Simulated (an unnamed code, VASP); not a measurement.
**P in VASP and in the unnamed code**

INCAR

```
PREC = Accurate
ENCUT = 600
EDIFF = 1E-6
ISMEAR = 0
SIGMA = 0.1
LREAL = F
LASPH = T
NELM = 80
ALGO = Normal
ISIF = 3
LWAVE = F
LCHARG = F
GGA = PE
IBRION = 2
NSW = 100
EDIFFG = -0.01
```

Contents of KPOINTS:

```
regular mesh
0
Gamma
  14 14 14
```

POSCAR

```
P
1.0
   -2.2851499373      2.2851499373      3.3262893361
    2.2851499373     -2.2851499373      3.3262893361
    2.2851499373      2.2851499373     -3.3262893361
P
4
Direct
    0.2500000000      0.7500000000      0.5000000000
    0.7500000000      0.2500000000      0.5000000000
    0.6732651766      0.6732651766      0.0000000000
    0.3267348234      0.3267348234      0.0000000000
```

Input for the unnamed code:

```yaml
crystal:
  lattice:
    - [-2.2851499373, 2.2851499373, 3.3262893361]
    - [2.2851499373, -2.2851499373, 3.3262893361]
    - [2.2851499373, 2.2851499373, -3.3262893361]
  atoms:
    - { symbol: P, position: [0.25, 0.75, 0.5] }
    - { symbol: P, position: [0.75, 0.25, 0.5] }
    - { symbol: P, position: [0.6732651766, 0.6732651766, 0.0] }
    - { symbol: P, position: [0.3267348234, 0.3267348234, 0.0] }
basis:
  ecutwfc: 420
kpoints:
  mp_grid: { grid: [14, 14, 14] }
hamiltonian:
  xc: pbe
scf:
  occupations: { method: gaussian, width: 0.1 }
output:
  forces: true
  stress: true
  eigenvalues: true
  write_density: true
  write_potential: true
  elf: true
  volumetric_format: npy
relax:
  adjacent_minimum: "off"
  f_tol: 0.01
  max_steps: 80
  cell: { stress_tol: 0.05 }
```

Alike in both runs: task relaxation of cell and atoms; functional PBE; k mesh 14 × 14 × 14; occupations gaussian, width 0.1 eV; no spin polarisation.

```csv
,VASP,unnamed code
version,VASP 6.6.1,unnamed code
potentials or method,"VASP PAW PBE potentials, release 64 (P)","scalar-relativistic, plane waves, PAW"
plane-wave cutoff (eV),600,420
valence electrons in the cell,20,20
```

The unnamed code gave:

```
gap on the k mesh at the Fermi level, each at its own relaxed structure (eV)  : none
relaxed volume (Å³/atom)                                                      : 17.35
relaxed length of the cell vector where the two differ most in proportion (Å) : 4.627
```

Question: What did VASP give for the same quantities?

Answer: gap on the k mesh at the Fermi level, each at its own relaxed structure (eV): none; relaxed volume (Å³/atom): 17.31; relaxed length of the cell vector where the two differ most in proportion (Å): 4.625.

A gap of «none» marks a metal or a gap that the smearing closes.

How long it took:

|  | VASP | unnamed code |
| --- | --- | --- |
| wall time | not given | 139 s |
| run on | 1 core | 1 thread |
| processor | Intel Xeon 8259CL | Arm Neoverse V1 |
| launch command | `mpirun -np 1 vasp_std > vasp.out` | `dft run input.yaml --threads 1 --pin off --max-ram 2560MiB --backend cpu --events-out ev --progress --plain --runs-dir out` |

Each run was timed once on a shared host, so it is rough. The unnamed code's time covers its whole relaxation, of 7 steps. The unnamed code was a development build. These times show the scale of the cost.
